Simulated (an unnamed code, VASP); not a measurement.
**One calculation of InSb, two programs**

```
In Sb
1.0
     5.35700    0.00000    0.00000
     0.00000    5.71200    0.00000
     0.00000    0.00000    3.03237
In Sb
2 2
Direct
  0.00000 0.00000 0.00000
  0.50000 0.50000 0.00000
  0.50000 0.00000 0.83500
  0.00000 0.50000 0.16500
```

Change from the starting cell: zz strain of -1 %, crystal datasets.

Alike in both runs: task electric field gradients; functional PBE; k mesh 6 × 6 × 11; occupations fermi-dirac, width 0.08 eV; no spin polarisation.

|  | VASP | unnamed code |
| --- | --- | --- |
| version | VASP 6.6.1 | unnamed code |
| potentials or method | VASP PAW PBE potentials, release 64 (In_d, Sb), cutoff 520 eV | all-electron PAW with datasets made for the crystal, scalar-relativistic |

The unnamed code gave:

| Property | Result |
| --- | --- |
| pressure (GPa) | 18.9 |
| traceless stress, the component that is largest in VASP (GPa) | 11.84 |
| rms of the force components (eV/Å) | 0.319 |
| size of Vzz on the site where it differs most (V/Å²) | 70.0 |

Question: What did VASP give for the same quantities?

Answer: Pressure (GPa): 18.9; traceless stress, the component that is largest in VASP (GPa): 11.81; rms of the force components (eV/Å): 0.319; size of Vzz on the site where it differs most (V/Å²): 78.6.

Atom by atom the forces differ by 0.001 eV/Å (rms over components). The unnamed code ran all-electron here, and VASP with PAW potentials.

Neither program's run includes spin-orbit coupling.

Run times:

|  | VASP | unnamed code |
| --- | --- | --- |
| wall time | not given | 32 s |
| run on | 1 core | 1 thread |
| processor | Intel Xeon Platinum 8488C (Sapphire Rapids) | Arm Neoverse V2 |
| launch command | `mpirun -np 1 vasp_std > vasp.out` | `dft run input.yaml --threads 1 --pin off --max-ram 4096MiB --backend cpu --events-out ev --progress --plain --runs-dir out` |

Each run was timed once on a host shared with other jobs, which can slow it. A time includes anything else that the run computed. The unnamed code was a development build. These times show the scale of the cost.
